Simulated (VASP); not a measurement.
InBiSe4:

```xyz
6
Lattice="6.3361 0.0000 0.0000 -3.1680 5.4872 0.0000 0.0000 0.0000 4.9342" Properties=species:S:1:pos:R:3 pbc="T T T"
In    3.1680    1.8291    0.0000
Bi    0.0000    0.0000    0.0000
Se    0.0000    3.6581    0.0000
Se    1.5776    4.5690    2.4671
Se   -1.5776    4.5690    2.4671
Se    0.0000    1.8365    2.4671
```

The cell was generated, and may not be a known phase.

| Property | Result |
| --- | --- |
| Program | VASP 6.6.1 |
| Task | relaxation of cell and atoms |
| Functional | PBE |
| Potentials or basis | VASP PAW PBE potentials, release 64 (In_d, Bi_d, Se) |
| Cutoff | 500 eV |
| k mesh | 2 × 2 × 3 |
| Occupations | gaussian, width 0.15 eV |
| Spin | no spin polarisation |

At the start: pressure -2.8 GPa; volume 28.59 Å³/atom.

How do energy, volume and symmetry change on relaxing?

Over 7 steps the energy falls by 116.7 meV/atom and the volume is 25.72 Å³/atom (-10.1 %); space group P-6m2 (No. 187, to 0.1 Å) before and after.

The path:
| step | energy change (eV) | largest force (eV/Å) | pressure (GPa) | volume (Å³) |
| --- | --- | --- | --- | --- |
| 1 | 0.0000 | 0.0711 | -2.76 | 171.55 |
| 2 | -0.5002 | 0.0187 | -1.03 | 159.39 |
| 3 | -0.6548 | 0.0389 | 1.04 | 151.73 |
| 4 | -0.6599 | 0.0573 | 1.80 | 149.54 |
| 5 | -0.6914 | 0.0608 | 0.02 | 153.93 |
| 6 | -0.6970 | 0.0645 | 0.49 | 152.64 |
| 7 | -0.7005 | 0.0228 | -0.08 | 154.29 |

Final structure:
```yaml
crystal:
  lattice:
    - [5.83780, 0.00000, 0.00000]
    - [-2.91890, 5.05568, 0.00000]
    - [0.00000, 0.00000, 5.22772]
  atoms:
    - { symbol: In, position: [0.66667, 0.33333, 0.00000] }
    - { symbol: Bi, position: [0.00000, 0.00000, 0.00000] }
    - { symbol: Se, position: [0.33333, 0.66667, 0.00000] }
    - { symbol: Se, position: [0.66513, 0.83257, 0.50000] }
    - { symbol: Se, position: [0.16743, 0.83257, 0.50000] }
    - { symbol: Se, position: [0.16743, 0.33487, 0.50000] }
```

Caveat: the k points lie up to 0.62 Å⁻¹ apart in the final cell, too coarse for converged energies and pressures of a metal.

Cost: the PBE cell relaxation behind this (6 atoms in its input) took 4 min of wall time on one MPI rank of Intel Xeon 8481C. Launch command: `mpirun -np 1 vasp_std > vasp.out`. The host was shared, so the time is rough.
